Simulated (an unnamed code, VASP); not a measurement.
**Hf: VASP beside the unnamed code**

The input INCAR:

```
SYSTEM = Hf
ALGO = Normal
EDIFF = 1E-8
ENCUT = 400
GGA = PE
GGA_COMPAT = .False.
ISIF = 2
ISMEAR = -1
LASPH = .True.
LCHARG = .False.
LEFG = .True.
LREAL = .False.
LWAVE = .False.
NBANDS = 11
NELM = 120
PREC = Accurate
SIGMA = 0.03
```

File KPOINTS:

```
k-points
0
Gamma
  13 13 13
  0 0 0
```

File POSCAR:

```
Hf
1.0
    0.0000000000      2.1899963220      2.1899963220
    2.1899963220      0.0000000000      2.1899963220
    2.1899963220      2.1899963220      0.0000000000
Hf
1
Direct
    0.0000000000      0.0000000000      0.0000000000
```

Input for the unnamed code:

```yaml
crystal:
  lattice:
    - [0.0, 2.189996322, 2.189996322]
    - [2.189996322, 0.0, 2.189996322]
    - [2.189996322, 2.189996322, 0.0]
  atoms:
    - { symbol: Hf, position: [0.0, 0.0, 0.0] }
kpoints:
  mp_grid: { grid: [13, 13, 13] }
scf:
  occupations: { method: fermi_dirac, width: 0.03 }
hamiltonian:
  xc: pbe
  pseudopotentials: { kind: all_electron, datasets: crystal }
output:
  forces: true
  stress: true
  eigenvalues: true
  efg: { contact_densities: true }
```

Change from the starting cell: volume scaled by 0.96, crystal datasets.

Alike in both runs: task electric field gradients; functional PBE; k mesh 13 × 13 × 13; occupations fermi-dirac, width 0.03 eV; no spin polarisation.

```csv
,VASP,unnamed code
version,VASP 6.6.1,unnamed code
potentials or method,"VASP PAW PBE potentials, release 64 (Hf_pv), cutoff 400 eV","all-electron PAW with datasets made for the crystal, scalar-relativistic"
```

|  | VASP | unnamed code | unnamed code less VASP |
| --- | --- | --- | --- |
| pressure (GPa) | 7.8 | 8.3 | +0.53 |

The unnamed code ran all-electron here, and VASP with PAW potentials.

Spin-orbit coupling is off throughout.
